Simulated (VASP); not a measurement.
# TiO2 (Pbcn) in VASP: single point with PBEsol

Aim: the single point of TiO2 with PBEsol.

All numbers are computed with VASP 6.6.1; they aren't measurements. Logs are shortened: lines on timing, memory, paths and dates and some standing lists are left out, and cuts for length are marked.

## (1) The cell of the first run

The structure is orthorhombic, space group Pbcn (No. 60). The conventional cell has a = 4.579 Å, b = 5.573 Å, c = 4.924 Å, α = 90.00°, β = 90.00°, γ = 90.00°. Within 2.5 Å of Ti (site symmetry 2) lie 6 O at 1.88 to 2.13 Å. Within 2.5 Å of O (site symmetry 1) lie 3 Ti at 1.88 to 2.13 Å.

## (2) Single point, PBEsol

Input file POSCAR:

```
TiO2
1.0
    4.5785777549      0.0000000000      0.0000000000
    0.0000000000      5.5732490131      0.0000000000
    0.0000000000      0.0000000000      4.9240090749
Ti O
4 8
Direct
    0.0000000000      0.1772768973      0.2500000000
    0.5000000000      0.3227231027      0.7500000000
    0.0000000000      0.8227231027      0.7500000000
    0.5000000000      0.6772768973      0.2500000000
    0.2711338476      0.3805140688      0.4190141064
    0.2288661524      0.1194859312      0.9190141064
    0.7711338476      0.1194859312      0.5809858936
    0.7288661524      0.3805140688      0.0809858936
    0.7288661524      0.6194859312      0.5809858936
    0.7711338476      0.8805140688      0.0809858936
    0.2288661524      0.8805140688      0.4190141064
    0.2711338476      0.6194859312      0.9190141064
```

Input file INCAR.step1:

```
  PREC = Accurate
  ENCUT = 520
  EDIFF = 1E-6
  ISMEAR = 0
  SIGMA = 0.02
  LREAL = F
  LASPH = T
  NELM = 80
  ALGO = Normal
  ISIF = 2
  LWAVE = F
  LCHARG = T
  LMAXMIX = 4
  GGA = PS
  NBANDS = 60
```

Input file KPOINTS.step1:

```
Automatic mesh
0
Gamma
  6 4 6
```

Input file INCAR.step2:

```
  PREC = Accurate
  ENCUT = 520
  EDIFF = 1E-6
  ISMEAR = -5
  SIGMA = 0.02
  LREAL = F
  LASPH = T
  NELM = 80
  ALGO = Normal
  ISIF = 2
  LWAVE = F
  LCHARG = F
  LMAXMIX = 4
  GGA = PS
  LORBIT = 11
  NEDOS = 2001
  ICHARG = 11
```

Input file KPOINTS.step2:

```
Automatic mesh
0
Gamma
  9 6 9
```

Potentials or basis: VASP PAW PBE potentials, release 64 (Ti_sv, O).

Launch:

```console
$ cat potpaw_PBE.64/Ti_sv/POTCAR potpaw_PBE.64/O/POTCAR > POTCAR
$ cp INCAR.step1 INCAR
$ cp KPOINTS.step1 KPOINTS
$ mpirun -np 1 vasp_std > vasp.out
$ cp INCAR.step2 INCAR
$ cp KPOINTS.step2 KPOINTS
$ mpirun -np 1 vasp_std > vasp.out
```

OUTCAR:

```text
PREC = Accurate
   ENCUT = 520
   EDIFF = 1E-6
   ISMEAR = -5
   LREAL = F
   LASPH = T
   NELM = 80
   ISIF = 2
   GGA = PS
   LORBIT = 11
   ICHARG = 11

 ion  position               nearest neighbor table
   1  0.000  0.177  0.250-   5 1.88   8 1.88   7 1.96   6 1.96  10 2.13  11 2.13
   2  0.500  0.323  0.750-   6 1.88   7 1.88   5 1.96   8 1.96   9 2.13  12 2.13
   3  0.000  0.823  0.750-   9 1.88  12 1.88  11 1.96  10 1.96   6 2.13   7 2.13
   4  0.500  0.677  0.250-  10 1.88  11 1.88   9 1.96  12 1.96   5 2.13   8 2.13
   5  0.271  0.381  0.419-   1 1.88   2 1.96   4 2.13
   6  0.229  0.119  0.919-   2 1.88   1 1.96   3 2.13
   7  0.771  0.119  0.581-   2 1.88   1 1.96   3 2.13
   8  0.729  0.381  0.081-   1 1.88   2 1.96   4 2.13
   9  0.729  0.619  0.581-   3 1.88   4 1.96   2 2.13
  10  0.771  0.881  0.081-   4 1.88   3 1.96   1 2.13
  11  0.229  0.881  0.419-   4 1.88   3 1.96   1 2.13
  12  0.271  0.619  0.919-   3 1.88   4 1.96   2 2.13

  LATTYP: Found a simple orthorhombic cell.
 ALAT       =     4.5785777549
 B/A-ratio  =     1.0754451139
 C/A-ratio  =     1.2172445924

  Lattice vectors:

 A1 = (  -4.5785777549,   0.0000000000,   0.0000000000)
 A2 = (   0.0000000000,   0.0000000000,   4.9240090749)
 A3 = (   0.0000000000,   5.5732490131,   0.0000000000)

Analysis of symmetry for initial positions (statically):
=====================================================================
 Subroutine PRICEL returns:
 Original cell was already a primitive cell.

 Routine SETGRP: Setting up the symmetry group for a
 simple orthorhombic supercell.

 Subroutine GETGRP returns: Found  8 space group operations
 (whereof  2 operations were pure point group operations)
 out of a pool of  8 trial point group operations.

The static configuration has the point symmetry S_2 .
 The point group associated with its full space group is D_2h.

Analysis of symmetry for dynamics (positions and initial velocities):
=====================================================================
 Subroutine PRICEL returns:
 Original cell was already a primitive cell.

 Routine SETGRP: Setting up the symmetry group for a
 simple orthorhombic supercell.

 Subroutine GETGRP returns: Found  8 space group operations
 (whereof  2 operations were pure point group operations)
 out of a pool of  8 trial point group operations.

The dynamic configuration has the point symmetry S_2 .
 The point group associated with its full space group is D_2h.

 Subroutine INISYM returns: Found  8 space group operations
 (whereof  2 operations are pure point group operations),
 and found     1 'primitive' translations

----------------------------------------------------------------------------------------

                                     Primitive cell

  volume of cell :     125.6487

  direct lattice vectors                    reciprocal lattice vectors
     4.578577755  0.000000000  0.000000000     0.218408435  0.000000000  0.000000000
     0.000000000  5.573249013  0.000000000     0.000000000  0.179428552  0.000000000
     0.000000000  0.000000000  4.924009075     0.000000000  0.000000000  0.203086547

  length of vectors
     4.578577755  5.573249013  4.924009075     0.218408435  0.179428552  0.203086547

  position of ions in fractional coordinates (direct lattice)
     0.000000000  0.177276897  0.250000000
     0.500000000  0.322723103  0.750000000
     0.000000000  0.822723103  0.750000000
     0.500000000  0.677276897  0.250000000
     0.271133848  0.380514069  0.419014106
     0.228866152  0.119485931  0.919014106
     0.771133848  0.119485931  0.580985894
     0.728866152  0.380514069  0.080985894
     0.728866152  0.619485931  0.580985894
     0.771133848  0.880514069  0.080985894
     0.228866152  0.880514069  0.419014106
     0.271133848  0.619485931  0.919014106

  ion indices of the primitive-cell ions
   primitive index   ion index
                 1           1
                 2           2
[... 24 lines left out ...]
     0.000000000  0.000000000  0.022565172     0.000000000  0.000000000  0.111111111

  Length of vectors
     0.024267604  0.029904759  0.022565172

  Shift w.r.t. Gamma in fractional coordinates (k-lattice)
     0.000000000  0.000000000  0.000000000

 TETIRR: Found   1449 inequivalent tetrahedra from     2916

 Subroutine IBZKPT returns following result:
 ===========================================

 Found    100 irreducible k-points:

 Following reciprocal coordinates:
            Coordinates               Weight
  0.000000  0.000000  0.000000      1.000000
  0.111111  0.000000  0.000000      2.000000
  0.222222  0.000000  0.000000      2.000000
  0.333333  0.000000  0.000000      2.000000
  0.444444  0.000000  0.000000      2.000000
  0.000000  0.166667  0.000000      2.000000
[... 16 lines left out ...]
  0.222222  0.000000  0.111111      4.000000
  0.333333  0.000000  0.111111      4.000000
 [... further k-points ...]
   k-points           NKPTS =    100   k-points in BZ     NKDIM =    100   number of bands    NBANDS=     57
   number of dos      NEDOS =   2001   number of ions     NIONS =     12
   total plane-waves  NPLWV =  60480
   dimension x,y,z NGX =    36 NGY =   42 NGZ =   40
   dimension x,y,z NGXF=    72 NGYF=   84 NGZF=   80
   ions per type =               4   8
   NGX,Y,Z   is equivalent  to a cutoff of  13.07, 12.53, 13.50 a.u.
   NGXF,Y,Z  is equivalent  to a cutoff of  26.14, 25.06, 27.01 a.u.
 SYSTEM =  unknown system
   PREC   = accura    normal or accurate (medium, high low for compatibility)
   ISTART =      0    job   : 0-new  1-cont  2-samecut
   ICHARG =     11    charge: 1-file 2-atom 10-const
   ISPIN  =      1    spin polarized calculation?
   LNONCOLLINEAR =      F non collinear calculations
   LSORBIT =      F    spin-orbit coupling
   LASPH  =      T    aspherical Exc in radial PAW
   ENCUT  =  520.0 eV  38.22 Ry    6.18 a.u.   8.51 10.36  9.16*2*pi/ulx,y,z
   NELM   =     80;   NELMIN=  2; NELMDL=  0     # of ELM steps
   EDIFF  = 0.1E-05   stopping-criterion for ELM
   LREAL  =      F    real-space projection
   EDIFFG = 0.1E-04   stopping-criterion for IOM
   NSW    =      0    number of steps for IOM
   IBRION =     -1    ionic relax: 0-MD 1-quasi-New 2-CG
   NFREE  =      0    steps in history (QN), initial steepest desc. (CG)
   ISIF   =      2    stress and relaxation
   ISYM   =      2    0-nonsym 1-usesym 2-fastsym
   POTIM  = 0.5000    time-step for ionic-motion
   TEBEG  =    0.0;   TEEND  =   0.0 temperature during run
   PSTRESS=    0.0 pullay stress
   NELECT =      96.0000    total number of electrons
   NUPDOWN=      -1.0000    fix difference up-down
   EMIN   =  10.00;   EMAX   =-10.00  energy-range for DOS
   EFERMI =   0.00;   METHOD = LEGACY
   ISMEAR =    -5;   SIGMA  =   0.02  broadening in eV -4-tet -1-fermi 0-gaus
   EFERMI_NEDOS =   21; number of points for ismear=-14 and -15
   IALGO  =     38    algorithm
   IMIX   =      4    mixing-type and parameters
     AMIX     =   0.40;   BMIX     =  1.00
     AMIX_MAG =   1.60;   BMIX_MAG =  1.00
  volume/ion in A,a.u.               =      10.47        70.66
  Fermi-wavevector in a.u.,A,eV,Ry     =   1.496624  2.828209 30.475451  2.239882
  Thomas-Fermi vector in A             =   2.608616
   LORBIT       =     11    0 simple, 1 ext, 2 COOP (PROOUT), +10 PAW based schemes
   GGA     = PS    functional components
   LHFCALC =     F    Hartree Fock is set to
   AEXX    =    0.0000 exact exchange contribution
   IVDW    =     0    specifies the selected vdW correction
   LEPSILON=     F    determine dielectric tensor
   LRPA    =     F    only Hartree local field effects (RPA)
 non-spin polarized calculation
 Fermi weights with tetrahedron method with Bloechl corrections
  energy-cutoff  :      520.00
  volume of cell :      125.65
 maximum number of plane-waves:      3412
 NGX is ok and might be reduce to    36

 number of electron      95.9999990 magnetization

 Free energy of the ion-electron system (eV)
  ---------------------------------------------------
  ext. energy  EPLUGINS =         0.00000000
  ---------------------------------------------------
  free energy    TOTEN  =      -112.21150040 eV

  energy without entropy =     -112.21150040  energy(sigma->0) =     -112.21150040

 E-fermi :   4.2852     XC(G=0): -11.7050

 val. band max:        4.2839223320   @ k =   0.0000   0.0000   0.0000
 cond. band min:       6.8570515441   @ k =   0.0000   0.0000   0.4444
 fundamental gap:      2.5731292121
 Fermi energy:         4.2852297280

 k-point     1 :       0.0000    0.0000    0.0000
  band No.  band energies     occupation
      1     -51.9048      2.00000
      2     -51.8836      2.00000
      3     -51.8790      2.00000
      4     -51.8726      2.00000
      5     -28.4343      2.00000
      6     -28.3649      2.00000
[... 1429 lines left out ...]
     56       7.9497      0.00000
     57       7.9781      0.00000

 [... further k-points ...]
[... 5 lines left out ...]
  --------------------------------------------------------------------------------------
  -------------------------------------------------------------------------------------
  Total       -4.7746662     -4.8480922     -5.0913539      0.0000000      0.0000000      0.0000000
  in kB      -60.8829537    -61.8192267    -64.9211165      0.0000000      0.0000000      0.0000000
  external PRESSURE =     -62.5410989 kB  Pullay stress =       0.0000000 kB

 VOLUME and BASIS-vectors are now :
 -----------------------------------------------------------------------------
  energy-cutoff  :      520.00
  volume of cell :      125.65
      direct lattice vectors                 reciprocal lattice vectors
     4.578577755  0.000000000  0.000000000     0.218408435  0.000000000  0.000000000
     0.000000000  5.573249013  0.000000000     0.000000000  0.179428552  0.000000000
     0.000000000  0.000000000  4.924009075     0.000000000  0.000000000  0.203086547

 POSITION                                       TOTAL-FORCE (eV/Angst)
 -----------------------------------------------------------------------------------
      0.00000      0.98801      1.23100         0.000000     -0.055364      0.000000
      2.28929      1.79862      3.69301         0.000000      0.055364      0.000000
      0.00000      4.58524      3.69301         0.000000      0.055364     -0.000000
      2.28929      3.77463      1.23100         0.000000     -0.055364      0.000000
      1.24141      2.12070      2.06323         0.056123     -0.015201      0.005905
      1.04788      0.66592      4.52523        -0.056123      0.015201      0.005905
      3.53070      0.66592      2.86078         0.056123      0.015201     -0.005905
      3.33717      2.12070      0.39878        -0.056123     -0.015201     -0.005905
      3.33717      3.45255      2.86078        -0.056123      0.015201     -0.005905
      3.53070      4.90732      0.39878         0.056123     -0.015201     -0.005905
      1.04788      4.90732      2.06323        -0.056123     -0.015201      0.005905
      1.24141      3.45255      4.52523         0.056123      0.015201      0.005905
 -----------------------------------------------------------------------------------
    total drift:                               -0.000000     -0.000000     -0.000000

  FREE ENERGIE OF THE ION-ELECTRON SYSTEM (eV)
  ---------------------------------------------------
  free  energy   TOTEN  =      -112.2115003981 eV

  energy  without entropy=     -112.2115003981  energy(sigma->0) =     -112.21150040

 total charge

# of ion       s       p       d       tot
------------------------------------------
    1        2.222   6.280   1.741  10.242
    2        2.222   6.280   1.741  10.242
    3        2.222   6.280   1.741  10.242
    4        2.222   6.280   1.741  10.242
    5        1.567   3.470   0.000   5.037
    6        1.567   3.470   0.000   5.037
    7        1.567   3.470   0.000   5.037
    8        1.567   3.470   0.000   5.037
    9        1.567   3.470   0.000   5.037
   10        1.567   3.470   0.000   5.037
   11        1.567   3.470   0.000   5.037
   12        1.567   3.470   0.000   5.037
--------------------------------------------------
tot         21.427  52.874   6.963  81.265
```

Run time: 28 min. Hardware: 1 thread of Intel Xeon 8259CL, shared host; peak memory 0.58 GiB.

What came out:

* Valence electrons inside the program's atomic spheres: Ti 10.24; O 5.04

Levels at points of the mesh, in eV from the valence-band top:
| k point | band 46 | band 47 | band 48 | band 49 | band 50 | band 51 |
| --- | --- | --- | --- | --- | --- | --- |
| (0.00, 0.00, 0.00) | -0.42 | -0.01 | 0.00 | 2.62 | 2.63 | 2.76 |
| (0.00, 0.50, 0.00) | -1.21 | -0.11 | -0.11 | 2.72 | 2.72 | 3.16 |

Caveat: the PAW data sets were made with another functional, which shifts forces and pressure a little.
